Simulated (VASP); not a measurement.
# MnHg (P4/mmm) in VASP: further runs

The runs below take MnHg through single point, with PBE.

Program: VASP 6.6.1. These are calculated values, not measurements. Logs are shortened: lines on timing, memory, paths and dates and some standing lists are left out, and cuts for length are marked.

### Step 1. The cell of the first run

Symmetry: P4/mmm, No. 123, tetragonal system. Conventional cell: a = 3.288 Å, b = 3.288 Å, c = 3.313 Å, α = 90.00°, β = 90.00°, γ = 90.00°. Hg (site symmetry 4/mmm) has 8 Mn at 2.85 Å and 6 Hg at 3.29 to 3.31 Å within 3.8 Å. Mn (site symmetry 4/mmm) has 8 Hg at 2.85 Å and 6 Mn at 3.29 to 3.31 Å within 3.8 Å.

### Step 2. Single point, PBE, collinear spin, ferromagnetic start

INCAR reads:

```
ALGO = Normal
EDIFF = 1E-6
ENCUT = 520
GGA = PE
ISIF = 2
ISMEAR = -1
ISPIN = 2
LASPH = True
LCHARG = True
LELF = True
LMAXMIX = 4
LORBIT = 11
LREAL = False
LVHAR = True
LWAVE = False
MAGMOM = 0 0.76
NBANDS = 24
NELM = 150
NUPDOWN = 0.76
PREC = Accurate
SIGMA = 0.1
```

KPOINTS reads:

```
k-points
0
Gamma
  9 9 9
```

POSCAR reads:

```
MnHg
1.0
    3.2880000000      0.0000000000      0.0000000000
    0.0000000000      3.2880000000      0.0000000000
    0.0000000000      0.0000000000      3.3130000000
Hg Mn
1 1
Direct
    0.0000000000      0.0000000000      0.0000000000
    0.5000000000      0.5000000000      0.5000000000
```

Potentials or basis: VASP PAW PBE potentials, release 64 (Hg, Mn_pv).

Started as:

```
> cat potpaw_PBE.64/Hg/POTCAR potpaw_PBE.64/Mn_pv/POTCAR > POTCAR
> mpirun -np 1 vasp_std > vasp.out
```

OUTCAR:

```text
EDIFF = 1E-6
   ENCUT = 520
   GGA = PE
   ISIF = 2
   ISMEAR = -1
   ISPIN = 2
   LASPH = True
   LORBIT = 11
   LREAL = False
   NELM = 150
   NUPDOWN = 0.76
   PREC = Accurate

 ion  position               nearest neighbor table
   1  0.000  0.000  0.000-   2 2.85   2 2.85   2 2.85   2 2.85   2 2.85   2 2.85   2 2.85   2 2.85

   2  0.500  0.500  0.500-   1 2.85   1 2.85   1 2.85   1 2.85   1 2.85   1 2.85   1 2.85   1 2.85

  LATTYP: Found a simple tetragonal cell.
 ALAT       =     3.2880000000
 C/A-ratio  =     1.0076034063

  Lattice vectors:

 A1 = (   3.2880000000,   0.0000000000,   0.0000000000)
 A2 = (   0.0000000000,   3.2880000000,   0.0000000000)
 A3 = (   0.0000000000,   0.0000000000,   3.3130000000)

Analysis of symmetry for initial positions (statically):
=====================================================================
 Subroutine PRICEL returns:
 Original cell was already a primitive cell.

 Routine SETGRP: Setting up the symmetry group for a
 simple tetragonal supercell.

 Subroutine GETGRP returns: Found 16 space group operations
 (whereof 16 operations were pure point group operations)
 out of a pool of 16 trial point group operations.

The static configuration has the point symmetry D_4h.

Analysis of symmetry for dynamics (positions and initial velocities):
=====================================================================
 Subroutine PRICEL returns:
 Original cell was already a primitive cell.

 Routine SETGRP: Setting up the symmetry group for a
 simple tetragonal supercell.

 Subroutine GETGRP returns: Found 16 space group operations
 (whereof 16 operations were pure point group operations)
 out of a pool of 16 trial point group operations.

The dynamic configuration has the point symmetry D_4h.

Analysis of structural, dynamic, and magnetic symmetry:
=====================================================================
 Subroutine PRICEL returns:
 Original cell was already a primitive cell.

 Routine SETGRP: Setting up the symmetry group for a
 simple tetragonal supercell.

 Subroutine GETGRP returns: Found 16 space group operations
 (whereof 16 operations were pure point group operations)
 out of a pool of 16 trial point group operations.

The overall configuration has the point symmetry D_4h.

 Subroutine INISYM returns: Found 16 space group operations
 (whereof 16 operations are pure point group operations),
 and found     1 'primitive' translations

----------------------------------------------------------------------------------------

                                     Primitive cell

  volume of cell :      35.8167

  direct lattice vectors                    reciprocal lattice vectors
     3.288000000  0.000000000  0.000000000     0.304136253  0.000000000  0.000000000
     0.000000000  3.288000000  0.000000000     0.000000000  0.304136253  0.000000000
     0.000000000  0.000000000  3.313000000     0.000000000  0.000000000  0.301841232

  length of vectors
     3.288000000  3.288000000  3.313000000     0.304136253  0.304136253  0.301841232

  position of ions in fractional coordinates (direct lattice)
     0.000000000  0.000000000  0.000000000
     0.500000000  0.500000000  0.500000000

  ion indices of the primitive-cell ions
   primitive index   ion index
                 1           1
                 2           2

----------------------------------------------------------------------------------------

 KPOINTS: k-points

Automatic generation of k-mesh.
 Grid dimensions read from file:
 generate k-points for:    9    9    9

 Generating k-lattice:

  Cartesian coordinates                     Fractional coordinates (reciprocal lattice)
     0.033792917  0.000000000  0.000000000     0.111111111  0.000000000  0.000000000
     0.000000000  0.033792917  0.000000000     0.000000000  0.111111111  0.000000000
     0.000000000  0.000000000  0.033537915     0.000000000  0.000000000  0.111111111

  Length of vectors
     0.033792917  0.033792917  0.033537915

  Shift w.r.t. Gamma in fractional coordinates (k-lattice)
     0.000000000  0.000000000  0.000000000

 Subroutine IBZKPT returns following result:
 ===========================================

 Found     75 irreducible k-points:

 Following reciprocal coordinates:
            Coordinates               Weight
  0.000000  0.000000  0.000000      1.000000
  0.111111  0.000000  0.000000      4.000000
  0.222222  0.000000  0.000000      4.000000
  0.333333  0.000000  0.000000      4.000000
  0.444444  0.000000  0.000000      4.000000
  0.111111  0.111111  0.000000      4.000000
[... 16 lines left out ...]
  0.333333  0.111111  0.111111     16.000000
  0.444444  0.111111  0.111111     16.000000
 [... further k-points ...]
   k-points           NKPTS =     75   k-points in BZ     NKDIM =     75   number of bands    NBANDS=     24
   number of dos      NEDOS =    301   number of ions     NIONS =      2
   total plane-waves  NPLWV =  16128
   dimension x,y,z NGX =    24 NGY =   24 NGZ =   28
   dimension x,y,z NGXF=    48 NGYF=   48 NGZF=   56
   ions per type =               1   1
   NGX,Y,Z   is equivalent  to a cutoff of  12.13, 12.13, 14.05 a.u.
   NGXF,Y,Z  is equivalent  to a cutoff of  24.27, 24.27, 28.10 a.u.
 SYSTEM =  unknown system
   PREC   = accura    normal or accurate (medium, high low for compatibility)
   ISTART =      0    job   : 0-new  1-cont  2-samecut
   ICHARG =      2    charge: 1-file 2-atom 10-const
   ISPIN  =      2    spin polarized calculation?
   LNONCOLLINEAR =      F non collinear calculations
   LSORBIT =      F    spin-orbit coupling
   LASPH  =      T    aspherical Exc in radial PAW
   ENCUT  =  520.0 eV  38.22 Ry    6.18 a.u.   6.11  6.11  6.16*2*pi/ulx,y,z
   NELM   =    150;   NELMIN=  2; NELMDL= -5     # of ELM steps
   EDIFF  = 0.1E-05   stopping-criterion for ELM
   LREAL  =      F    real-space projection
   EDIFFG = 0.1E-04   stopping-criterion for IOM
   NSW    =      0    number of steps for IOM
   IBRION =     -1    ionic relax: 0-MD 1-quasi-New 2-CG
   NFREE  =      0    steps in history (QN), initial steepest desc. (CG)
   ISIF   =      2    stress and relaxation
   ISYM   =      2    0-nonsym 1-usesym 2-fastsym
   POTIM  = 0.5000    time-step for ionic-motion
   TEBEG  =    0.0;   TEEND  =   0.0 temperature during run
   PSTRESS=    0.0 pullay stress
   NELECT =      25.0000    total number of electrons
   NUPDOWN=       0.7600    fix difference up-down
   EMIN   =  10.00;   EMAX   =-10.00  energy-range for DOS
   EFERMI =   0.00;   METHOD = LEGACY
   ISMEAR =    -1;   SIGMA  =   0.10  broadening in eV -4-tet -1-fermi 0-gaus
   EFERMI_NEDOS =   21; number of points for ismear=-14 and -15
   IALGO  =     38    algorithm
   IMIX   =      4    mixing-type and parameters
     AMIX     =   0.40;   BMIX     =  1.00
     AMIX_MAG =   1.60;   BMIX_MAG =  1.00
  volume/ion in A,a.u.               =      17.91       120.85
  Fermi-wavevector in a.u.,A,eV,Ry     =   1.452200  2.744260 28.693127  2.108885
  Thomas-Fermi vector in A             =   2.569610
   LORBIT       =     11    0 simple, 1 ext, 2 COOP (PROOUT), +10 PAW based schemes
   GGA     = PE    functional components
   LHFCALC =     F    Hartree Fock is set to
   AEXX    =    0.0000 exact exchange contribution
   IVDW    =     0    specifies the selected vdW correction
   LEPSILON=     F    determine dielectric tensor
   LRPA    =     F    only Hartree local field effects (RPA)
 spin polarized calculation
  energy-cutoff  :      520.00
  volume of cell :       35.82
 maximum number of plane-waves:       975
   NGX = 13   NGY = 13   NGZ = 13

 number of electron      25.0000001 magnetization       0.7599999

 Free energy of the ion-electron system (eV)
  ---------------------------------------------------
  ext. energy  EPLUGINS =         0.00000000
  ---------------------------------------------------
  free energy    TOTEN  =        -7.27711381 eV

  energy without entropy =       -7.11479997  energy(sigma->0) =       -7.19595689

 E-fermi :   5.2068     XC(G=0): -11.8175

 val. band max:        5.1971911668   @ k =   0.2222   0.2222   0.2222
 cond. band min:       4.6430726905   @ k =   0.2222   0.0000   0.1111
 fundamental gap:     -0.5541184762
 Fermi energy:         4.6417255060

 spin component 1

 k-point     1 :       0.0000    0.0000    0.0000
  band No.  band energies     occupation
      1     -43.1272      1.00000
      2     -43.1272      1.00000
      3     -43.1258      1.00000
      4      -4.0100      1.00000
      5      -2.8316      1.00000
      6      -2.8173      1.00000
[... 16 lines left out ...]
     23      22.9262      0.00000
     24      27.0041      0.00000
[... 598 lines left out ...]
      2     -43.1280      1.00000
      3     -43.1264      1.00000
      4      -2.4749      1.00000
      5      -2.4461      1.00000
      6      -2.2164      1.00000
[... 16 lines left out ...]
     23      21.2977      0.00000
     24      25.0619      0.00000

 [... further k-points ...]

 spin component 2

 k-point     1 :       0.0000    0.0000    0.0000
  band No.  band energies     occupation
      1     -42.2051      1.00000
      2     -42.2051      1.00000
      3     -42.2051      1.00000
      4      -4.0450      1.00000
      5      -2.8661      1.00000
      6      -2.8521      1.00000
[... 16 lines left out ...]
     23      22.8308      0.00000
     24      27.1139      0.00000
[... 598 lines left out ...]
      2     -42.2059      1.00000
      3     -42.2058      1.00000
      4      -2.5136      1.00000
      5      -2.4808      1.00000
      6      -2.2246      1.00000
[... 16 lines left out ...]
     23      21.2706      0.00000
     24      25.0866      0.00000

 [... further k-points ...]

------------------------ aborting loop because EDIFF is reached ----------------------------------------

  FORCE on cell =-STRESS in cart. coord.  units (eV):
  Direction    XX          YY          ZZ          XY          YZ          ZX
  --------------------------------------------------------------------------------------
  -------------------------------------------------------------------------------------
  Total       -2.6143284     -2.6143284     -2.6115602      0.0000000      0.0000000     -0.0000000
  in kB     -116.9460789   -116.9460789   -116.8222499      0.0000000      0.0000000     -0.0000000
  external PRESSURE =    -116.9048026 kB  Pullay stress =       0.0000000 kB

 VOLUME and BASIS-vectors are now :
 -----------------------------------------------------------------------------
  energy-cutoff  :      520.00
  volume of cell :       35.82
      direct lattice vectors                 reciprocal lattice vectors
     3.288000000  0.000000000  0.000000000     0.304136253  0.000000000  0.000000000
     0.000000000  3.288000000  0.000000000     0.000000000  0.304136253  0.000000000
     0.000000000  0.000000000  3.313000000     0.000000000  0.000000000  0.301841232

 POSITION                                       TOTAL-FORCE (eV/Angst)
 -----------------------------------------------------------------------------------
      0.00000      0.00000      0.00000         0.000000      0.000000      0.000000
      1.64400      1.64400      1.65650         0.000000      0.000000      0.000000
 -----------------------------------------------------------------------------------
    total drift:                                0.000000      0.000000     -0.000000

  FREE ENERGIE OF THE ION-ELECTRON SYSTEM (eV)
  ---------------------------------------------------
  free  energy   TOTEN  =        -7.2771138087 eV

  energy  without entropy=       -7.1147999730  energy(sigma->0) =       -7.19595689

 total charge

# of ion       s       p       d       tot
------------------------------------------
    1        0.795   0.493   9.256  10.545
    2        0.225   6.152   5.086  11.463
--------------------------------------------------
tot          1.020   6.646  14.342  22.007

 magnetization (x)

# of ion       s       p       d       tot
------------------------------------------
    1       -0.020  -0.034   0.004  -0.050
    2       -0.001  -0.006   0.863   0.856
--------------------------------------------------
tot         -0.022  -0.040   0.868   0.806
```

It took 4 min on 1 thread of AMD EPYC 9755, shared host; peak memory 0.19 GiB.

Results:

* Free energy: -7.2771 eV
* Pressure: -11.7 GPa
* Net moment: 0.76 μB per cell
* Site moments: Hg -0.05; Mn +0.86 μB
* Valence electrons inside the program's atomic spheres: Hg 10.54; Mn 11.46

Caveat: the cell stands under tension; spin-orbit coupling is left out, which moves the levels of the heavy elements; the total moment is fixed, so each spin has its own Fermi level and the state may be an excited one.

### Step 3. Single point, PBE, collinear spin, ferromagnetic start

INCAR reads:

```
PREC     = Accurate       # precision mode
ENCUT    = 520            # plane-wave cutoff, eV
EDIFF    = 1E-6           # SCF threshold, eV
ISMEAR   = -1             # smearing method
SIGMA    = 0.1            # smearing width, eV
LREAL    = F              # projectors in reciprocal space
LASPH    = T              # aspherical terms in the spheres
NELM     = 150            # most SCF steps
ALGO     = Normal         # electronic algorithm
ISIF     = 2              # what is computed and relaxed
LWAVE    = F              # write WAVECAR
LCHARG   = T              # write CHGCAR
ISPIN    = 2              # spin polarisation
MAGMOM   = 0 2.28         # initial moments
LORBIT   = 11             # projections on sites
NUPDOWN  = 2.28           # fixed moment
LMAXMIX  = 4              # l up to which the mixer works
GGA      = PE             # functional
LELF     = T              # ELF
LVHAR    = T            
NBANDS   = 24             # bands
```

KPOINTS reads:

```
regular mesh
0
Gamma
  9 9 9
```

POSCAR is that of step 2.

Potentials or basis: VASP PAW PBE potentials, release 64 (Hg, Mn_pv).

Started as:

```
> cat potpaw_PBE.64/Hg/POTCAR potpaw_PBE.64/Mn_pv/POTCAR > POTCAR
> mpirun -np 1 vasp_std > vasp.out
```

Run time: 2.3 min. Hardware: 1 thread of AMD EPYC 9755, shared host; peak memory 0.19 GiB.

Results (log left out):

| Item | Value |
| --- | --- |
| Free energy | -7.9542 eV |
| Pressure | -7.3 GPa |
| Net moment | 2.28 μB per cell |
| Site moments | Hg -0.12; Mn +2.47 μB |
| Valence electrons inside the program's atomic spheres | Hg 10.56; Mn 11.46 |

Stress tensor (GPa, compression positive):
```
-7.32  0.00  0.00
 0.00 -7.32  0.00
 0.00  0.00 -7.11
```

Caveat: the cell stands under tension; spin-orbit coupling is left out, which moves the levels of the heavy elements; the total moment is fixed, so each spin has its own Fermi level and the state may be an excited one.

### Step 4. Single point, PBE, collinear spin, ferromagnetic start

INCAR reads:

```
ALGO = Normal ; EDIFF = 1E-7
ENCUT = 520 ; GGA = PE
ISIF = 2 ; ISMEAR = -1
ISPIN = 2 ; LASPH = T
LCHARG = F ; LMAXMIX = 4
LORBIT = 11 ; LREAL = F
LWAVE = F ; MAGMOM = 0 3.81
NBANDS = 24 ; NELM = 150
NUPDOWN = 3.81 ; PREC = Accurate
SIGMA = 0.1
```

KPOINTS reads:

```
k-points
0
Gamma
  9 9 9
```

POSCAR is that of step 3.

Started as:

```
> cat potpaw_PBE.64/Hg/POTCAR potpaw_PBE.64/Mn_pv/POTCAR > POTCAR
> mpirun -np 1 vasp_std > vasp.out
```

Wall time 2.8 min (1 thread of AMD EPYC 9755, shared host); peak memory 0.18 GiB.

It converged, with:

```yaml
Free_energy: -8.5106 eV
Pressure: 1.9 GPa
Net_moment: 3.81 μB per cell
Site_moments: Hg -0.06; Mn +3.75 μB
Valence_electrons_inside_the_program's_atomic_spheres: Hg 10.60; Mn 11.42
```

Caveat: spin-orbit coupling is left out, which moves the levels of the heavy elements; the total moment is fixed, so each spin has its own Fermi level and the state may be an excited one.

### Step 5. Overview

| fixed moment (μB) | pressure (GPa) | moment (μB) |
| --- | --- | --- |
| 0.76 | -11.7 | 0.76 |
| 2.28 | -7.3 | 2.28 |
| 3.81 | 1.9 | 3.81 |

Alike in all rows: task single point; level PBE; potentials or basis VASP PAW PBE potentials, release 64 (Hg, Mn_pv); spin collinear, ferromagnetic start; cell as given; k mesh 9 × 9 × 9; cutoff (eV) 520; smearing fermi-dirac 0.1 eV.

Caveats: spin-orbit coupling is left out, which moves the levels of the heavy elements; the total moment is fixed, so each spin has its own Fermi level and the state may be an excited one; the cell stands under tension (at least some runs).

Total energies depend on the potentials used, so only differences within one code and one set of settings carry meaning.
